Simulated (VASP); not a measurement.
Set up this calculation in VASP 6.6.1, as the native input.

```yaml
Task: relaxation of cell and atoms
Functional: LDA
Potentials_or_basis: VASP PAW LDA potentials, release 64 (Te, Mg)
Cutoff: 600 eV
k_mesh: 7 × 7 × 7
Occupations: fermi-dirac, width 0.05 eV
Spin: no spin polarisation
Dipole_correction: no
Further_INCAR_settings: ALGO = Normal; EDIFF = 1e-07; IBRION = 2; EDIFFG = -0.01; NSW = 60; ISIF = 3
```

The structure of MgTe lies in POSCAR:

```
MgTe
1.0
    0.0000000000      3.2319988239      3.2319988239
    3.2319988239      0.0000000000      3.2319988239
    3.2319988239      3.2319988239      0.0000000000
Te Mg
1 1
Direct
    0.2500000000      0.2500000000      0.2500000000
    0.0000000000      0.0000000000      0.0000000000
```

These files were run (other wordings do the same):

INCAR

```
SYSTEM = MgTe
ALGO = Normal
EDIFF = 1E-7
EDIFFG = -0.01
ENCUT = 600
GGA = CA
GGA_COMPAT = .False.
IBRION = 2
ISIF = 3
ISMEAR = -1
LASPH = .True.
LCHARG = .False.
LREAL = .False.
LWAVE = .False.
NELM = 120
NELMIN = 4
NSW = 60
PREC = Accurate
SIGMA = 0.05
```

KPOINTS

```
k-points
0
Gamma
  7 7 7
  0 0 0
```

Potentials or basis: VASP PAW LDA potentials, release 64 (Te, Mg).

Launch:

```console
$ cat potpaw_LDA.64/Te/POTCAR potpaw_LDA.64/Mg/POTCAR > POTCAR
$ mpirun -np 1 vasp_std > vasp.out
```

It gave:

```json
{
 "Relaxed volume": "32.26 Å³/atom",
 "Relaxed cell": "a = 4.502 Å, b = 4.502 Å, c = 4.502 Å, α = 60.00°, β = 60.00°, γ = 60.00°",
 "Space group after relaxing (to 0.05 Å)": "F-43m (No. 216)",
 "Energy gained by relaxing": "7.9 meV/atom",
 "Ionic steps": "3",
 "Pressure after relaxing": "0.0 GPa",
 "Band gap on the k mesh": "2.41 eV, direct"
}
```

Caveat: spin-orbit coupling is left out, which moves the levels of the heavy elements.

Run time: 57 s on 1 thread of Intel Xeon 8259CL (shared host), peak memory 0.2 GiB.
